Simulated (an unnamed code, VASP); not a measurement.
## Zr2Zn2N in VASP and in the unnamed code

```
Zr Zn N
1.0
     3.26320    0.00000    0.00000
    -1.63160    2.82601    0.00000
     0.00000    0.00000    8.88676
Zr Zn N
2 2 1
Direct
  0.33333 0.66667 0.14124
  0.66667 0.33333 0.85876
  0.33333 0.66667 0.60708
  0.66667 0.33333 0.39292
  0.00000 0.00000 0.00000
```

Alike in both runs: functional PBE; k mesh 12 × 12 × 4; occupations gaussian, width 0.1 eV; no spin polarisation.

The unnamed code relaxed the structure, and its values are those at the end. VASP's run is a single point on that final structure, the one shown.

|  | VASP | unnamed code |
| --- | --- | --- |
| version | VASP 6.6.1 | unnamed code |
| potentials or method | VASP PAW PBE potentials, release 64 (Zr_sv, Zn, N) | scalar-relativistic, plane waves, PAW |
| plane-wave cutoff (eV) | 520 | 420 |
| valence electrons in the cell | 53 | 53 |

|  | VASP | unnamed code | unnamed code less VASP |
| --- | --- | --- | --- |
| gap on the k mesh at the Fermi level (eV) | none | none | - |
| pressure (GPa) | 0.2 | 0.0 | -0.19 |
| rms of the force components (eV/Å) | 0.007 | 0.001 | -0.0058 |

A gap of «none» marks a metal or a gap that the smearing closes.

Time and hardware:

- unnamed code: 35 s of wall time on 1 thread of an Intel Xeon 6975P-C (Granite Rapids), started by `dft run input.yaml --threads 1 --pin off --max-ram 2560MiB --backend cpu --events-out ev --progress --plain --runs-dir out`.

Each run was timed once on a shared host, so it is rough. The unnamed code's time covers its whole relaxation, of 6 steps. The unnamed code was a development build. These times show the scale of the cost.
